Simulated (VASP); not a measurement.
Input of a VASP 6.6.1 run:

POSCAR

```
Mn
1.0
    0.0000000000      1.7020304459      1.7020304459
    1.7020304459      0.0000000000      1.7020304459
    1.7020304459      1.7020304459      0.0000000000
Mn
1
Direct
    0.0000000000      0.0000000000      0.0000000000
```

File INCAR.step1:

```
  ALGO = Normal
  EDIFF = 1E-5
  ENCUT = 520
  GGA = PE
  ISIF = 2
  ISMEAR = -1
  LASPH = True
  LCHARG = False
  LREAL = False
  LWAVE = True
  NBANDS = 12
  NELM = 80
  PREC = Accurate
  SIGMA = 0.1
```

The input INCAR.step2:

```
  ALGO = Normal
  EDIFF = 1E-7
  ENCUT = 520
  GGA = PE
  HFSCREEN = 0.2079
  ISIF = 2
  ISMEAR = -1
  ISTART = 1
  LASPH = True
  LCHARG = False
  LHFCALC = True
  LREAL = False
  LWAVE = False
  NBANDS = 12
  NELM = 80
  PREC = Accurate
  PRECFOCK = Normal
  SIGMA = 0.1
```

Contents of KPOINTS:

```
k-points
0
Gamma
  6 6 6
```

Potentials or basis: VASP PAW PBE potentials, release 64 (Mn_pv).

The run is started by

```console
$ cat potpaw_PBE.64/Mn_pv/POTCAR > POTCAR
$ cp INCAR.step1 INCAR
$ mpirun -np 1 vasp_std > vasp.out
$ cp INCAR.step2 INCAR
$ mpirun -np 1 vasp_std > vasp.out
```

Q: Estimate the pressure.

A: 12.4 GPa.

Caveat: the k points lie up to 0.53 Å⁻¹ apart; the PAW data sets were made with another functional, which shifts forces and pressure a little; the run has no spin polarisation. Spin polarisation is off, so any magnetic state and its effect on volume and gap are missing.

Run time: the HSE06 single point behind this needed 12 min on one MPI rank of AMD EPYC 7R43 (Zen 3). The host was shared with other jobs, which can slow a run.
